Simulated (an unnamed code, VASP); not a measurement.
## Ga: VASP beside the unnamed code

```
CELL_PARAMETERS angstrom
2.76610 0.00000 -0.01536
0.00000 3.28071 0.00000
-1.35953 0.00000 3.96374
ATOMIC_POSITIONS crystal
Ga 0.86570 0.25000 0.23124
Ga 0.13430 0.75000 0.76876
```

Alike in both runs: functional PBEsol; k mesh 14 × 12 × 10; occupations fermi-dirac, width 0.08 eV; no spin polarisation.

The unnamed code relaxed the structure, and its values are those at the end. VASP's run is a single point on that final structure, the one shown.

|  | VASP | unnamed code |
| --- | --- | --- |
| version | VASP 6.6.1 | unnamed code |
| potentials or method | VASP PAW PBE potentials, release 64 (Ga_d) | PAW with the unnamed code's default frozen-core files, scalar-relativistic |
| plane-wave cutoff (eV) | 500 | 420 |
| valence electrons in the cell | 26 | 26 |

|  | VASP | unnamed code | unnamed code less VASP |
| --- | --- | --- | --- |
| pressure (GPa) | 0.0 | 0.0 | +0.06 |

VASP's potentials were made for PBE, not for PBEsol. The functional is the same, so the differences come from potentials, cutoffs and numerics.

Cost of the runs:

- unnamed code: 60 s of wall time on 1 thread of an Intel Xeon Platinum 8488C (Sapphire Rapids), started by `dft run input.yaml --threads 1 --pin off --max-ram 3072MiB --backend cpu --events-out ev --progress --plain --runs-dir out`.

Each run was timed once on a shared host, so it is rough. The unnamed code's time covers its whole relaxation, of 5 steps. The unnamed code was a development build. These times show the scale of the cost.
